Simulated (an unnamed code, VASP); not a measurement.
**One calculation of ZnSe, two programs**

```
Zn Se
1.0
     4.10200    0.00000    0.00000
     0.00000    4.10200    0.00000
     0.00000    0.00000    4.62540
Zn Se
2 2
Direct
  0.00000 0.00000 0.00000
  0.50000 0.50000 0.00000
  0.00000 0.50000 0.27970
  0.50000 0.00000 0.72030
```

Alike in both runs: task single point; functional LDA; k mesh 8 × 8 × 6; occupations gaussian, width 0.05 eV; no spin polarisation.

|  | VASP | unnamed code |
| --- | --- | --- |
| version | VASP 6.6.1 | unnamed code |
| potentials or method | VASP PAW LDA potentials, release 64 (Zn, Se), cutoff 520 eV | scalar-relativistic, plane waves, PAW |
| valence electrons in the cell | 36 | 56 |

```csv
,VASP,unnamed code,unnamed code less VASP
gap on the k mesh at the Fermi level (eV),0.61,0.62,+0.010
least direct gap on the mesh (eV),0.61,0.62,+0.010
pressure (GPa),5.1,4.5,-0.55
"traceless stress, the component that is largest in VASP (GPa)",1.70,1.81,+0.103
rms of the force components (eV/Å),0.440,0.411,-0.0292
```

LDA's correlation is that of Perdew and Zunger in VASP and of Perdew and Wang (1992) in the unnamed code. Atom by atom the forces differ by 0.029 eV/Å (rms over components). VASP's potentials hold 36 valence electrons a cell and the unnamed code's 56, so a difference there can come from the potentials and not from the codes.

Run times:

|  | VASP | unnamed code |
| --- | --- | --- |
| wall time | not given | 30 s |
| run on | 1 core | 1 thread |
| processor | Intel Xeon Platinum 8488C (Sapphire Rapids) | Arm Neoverse N1 |
| launch command | `mpirun -np 1 vasp_std > vasp.out` | `dft run input.yaml --threads 1 --pin off --max-ram 2048MiB --backend cpu --events-out ev --progress --plain --runs-dir out` |

Each time is that of a single run on a host shared with other jobs, which can slow it. A time includes anything else that the run computed. The unnamed code was a development build. These times show the scale of the cost.
